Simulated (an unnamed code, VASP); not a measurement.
Si3F in VASP and in the unnamed code

INCAR

```
SYSTEM = Si3F
PREC     = Accurate       ! precision mode
ENCUT    = 600            ! plane-wave cutoff, eV
EDIFF    = 1E-6           ! SCF threshold, eV
ISMEAR   = 0              ! smearing method
SIGMA    = 0.1            ! smearing width, eV
LREAL    = .False.        ! projectors in reciprocal space
LASPH    = .True.         ! aspherical terms in the spheres
NELM     = 100            ! most SCF steps
ALGO     = Normal         ! electronic algorithm
ISIF     = 3              ! what is computed and relaxed
LWAVE    = .False.        ! write WAVECAR
LCHARG   = .False.        ! write CHGCAR
GGA      = PE             ! functional
IBRION   = 2              ! ionic algorithm
NSW      = 100            ! ionic steps
EDIFFG   = -0.01          ! ionic threshold
```

The input KPOINTS:

```
Automatic mesh
0
Gamma
  12 12 12
  0 0 0
```

File POSCAR:

```
Si3F
1.0
    3.8342662525      0.0000000000      0.0000000000
    0.0000000000      3.8342662525      0.0000000000
    0.0000000000      0.0000000000      3.8342662525
Si F
3 1
Direct
    0.0000000000      0.5000000000      0.5000000000
    0.5000000000      0.0000000000      0.5000000000
    0.5000000000      0.5000000000      0.0000000000
    0.0000000000      0.0000000000      0.0000000000
```

Input for the unnamed code:

```yaml
crystal:
  lattice:
    - [3.8342662525, 0.0, 0.0]
    - [0.0, 3.8342662525, 0.0]
    - [0.0, 0.0, 3.8342662525]
  atoms:
    - { symbol: Si, position: [0.0, 0.5, 0.5] }
    - { symbol: Si, position: [0.5, 0.0, 0.5] }
    - { symbol: Si, position: [0.5, 0.5, 0.0] }
    - { symbol: F, position: [0.0, 0.0, 0.0] }
basis:
  ecutwfc: 420
kpoints:
  mp_grid: { grid: [12, 12, 12] }
hamiltonian:
  xc: pbe
scf:
  occupations: { method: gaussian, width: 0.1 }
output:
  forces: true
  stress: true
  eigenvalues: true
  write_density: true
  write_potential: true
  elf: true
  volumetric_format: npy
relax:
  adjacent_minimum: "off"
  f_tol: 0.01
  max_steps: 80
  cell: { stress_tol: 0.05 }
```

Change from the starting cell: species swapped into the Cu3Pd type (P4/mmm, No. 123).

Alike in both runs: task relaxation of cell and atoms; functional PBE; k mesh 12 × 12 × 12; occupations gaussian, width 0.1 eV; no spin polarisation.

|  | VASP | unnamed code |
| --- | --- | --- |
| version | VASP 6.6.1 | unnamed code |
| potentials or method | VASP PAW PBE potentials, release 64 (Si, F) | scalar-relativistic, plane waves, PAW |
| plane-wave cutoff (eV) | 600 | 420 |
| valence electrons in the cell | 19 | 19 |

VASP gave:

- gap on the k mesh at the Fermi level, each at its own relaxed structure (eV): none
- relaxed volume (Å³/atom): 14.05
- relaxed length of the cell vector where the two differ most in proportion (Å): 3.830

Task: What did the unnamed code give for the same quantities?

Result: gap on the k mesh at the Fermi level, each at its own relaxed structure (eV): none; relaxed volume (Å³/atom): 14.07; relaxed length of the cell vector where the two differ most in proportion (Å): 3.833.

A gap of «none» marks a metal or a gap that the smearing closes.

Run times:

|  | VASP | unnamed code |
| --- | --- | --- |
| wall time | not given | 14 s |
| run on | 1 core | 1 thread |
| processor | Intel Xeon 8259CL | Arm Neoverse V1 |
| launch command | `mpirun -np 1 vasp_std > vasp.out` | `dft run input.yaml --threads 1 --pin off --max-ram 2560MiB --backend cpu --events-out ev --progress --plain --runs-dir out` |

Each run was timed once on a shared host, so it is rough. The unnamed code's time covers its whole relaxation, of 3 steps. The unnamed code was a development build.
